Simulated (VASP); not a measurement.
**BAs: vibrations by perturbation theory with LDA**

The system is BAs.

```
B As
1.0
     0.00000    2.36619    2.36619
     2.36619    0.00000    2.36619
     2.36619    2.36619    0.00000
B As
1 1
Direct
  0.00000 0.00000 0.00000
  0.25000 0.25000 0.25000
```

```json
{
 "Program": "VASP 6.6.1",
 "Task": "vibrations by perturbation theory",
 "Functional": "LDA",
 "Potentials or basis": "VASP PAW LDA potentials, release 64 (B, As)",
 "Cutoff": "500 eV",
 "k mesh": "10 × 10 × 10",
 "Occupations": "gaussian, width 0.01 eV",
 "Spin": "no spin polarisation",
 "Dipole correction": "no",
 "Further INCAR settings": "ALGO = Normal; EDIFF = 1e-08; NBANDS = 11; IBRION = 8; NSW = 1"
}
```

```json
{
 "Electronic dielectric tensor (diagonal)": "9.73",
 "Born charges (mean of the diagonal)": "B -0.58; As +0.58 e",
 "Highest phonon frequency at Γ, LO-TO splitting left out": "705 cm⁻¹"
}
```

Phonon frequencies in cm⁻¹ (negative: imaginary):
```tsv
q point	frequencies
(0.000, 0.000, 0.000)	0 0 0 705 705 705
```

Electronic dielectric tensor:
```
9.73 0.00 0.00
0.00 9.73 0.00
0.00 0.00 9.73
```

Born effective charge tensors (e):
atom 1, B
```
-0.58  0.00  0.00
 0.00 -0.58  0.00
 0.00  0.00 -0.58
```
atom 2, As
```
0.58 0.00 0.00
0.00 0.58 0.00
0.00 0.00 0.58
```

Wall time 2.7 min on 1 thread of Intel Xeon 8481C, on a shared host, peak memory 0.24 GiB.
